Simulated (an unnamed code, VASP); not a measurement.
## Two plane-wave programs on BaRu3

```
Ba Ru
1.0
     0.00000    3.31344    3.31344
     3.31344    0.00000    3.31344
     3.31344    3.31344    0.00000
Ba Ru
1 3
Direct
  0.00000 0.00000 0.00000
  0.75000 0.75000 0.75000
  0.25000 0.25000 0.25000
  0.50000 0.50000 0.50000
```

Change from the starting cell: species swapped into the ErH3 type (Fm-3m, No. 225).

Alike in both runs: functional PBE; k mesh 12 × 12 × 12; occupations gaussian, width 0.1 eV; collinear spin.

The unnamed code relaxed the structure, and its values are those at the end. VASP's run is a single point on that final structure, the one shown.

|  | VASP | unnamed code |
| --- | --- | --- |
| version | VASP 6.6.1 | unnamed code |
| potentials or method | VASP PAW PBE potentials, release 64 (Ba_sv, Ru_pv) | scalar-relativistic, plane waves, PAW |
| plane-wave cutoff (eV) | 520 | 420 |
| valence electrons in the cell | 52 | 58 |

The unnamed code gave:

```
gap on the k mesh at the Fermi level (eV)                     : none
pressure (GPa)                                                : 0.0
net moment per atom (μB)                                      : 0.69
size of the moment on the site where the two differ most (μB) : 0.01
```

What did VASP give for the same quantities?

gap on the k mesh at the Fermi level (eV): none; pressure (GPa): 3.4; net moment per atom (μB): 0.69; size of the moment on the site where the two differ most (μB): 0.03.

Site moments also hang on the region over which each program counts them. A gap of «none» marks a metal or a gap that the smearing closes. VASP's potentials hold 52 valence electrons a cell and the unnamed code's 58, so a difference there can come from the potentials and not from the codes.

Spin-orbit coupling is off throughout.

Time and hardware:

|  | unnamed code | VASP |
| --- | --- | --- |
| wall time | 99 s | not given |
| run on | 1 thread | 1 core |
| processor | AMD EPYC 7B13 (Zen 3) | Intel Xeon 6975P-C (Granite Rapids) |
| launch command | `dft run input.yaml --threads 1 --pin off --max-ram 2048MiB --backend cpu --events-out ev --progress --plain --runs-dir out` | `mpirun -np 1 vasp_std > vasp.out` |

Each time is that of a single run on a host shared with other jobs, which can slow it. The unnamed code's time covers its whole relaxation, of 4 steps. The unnamed code was a development build. These times show the scale of the cost.
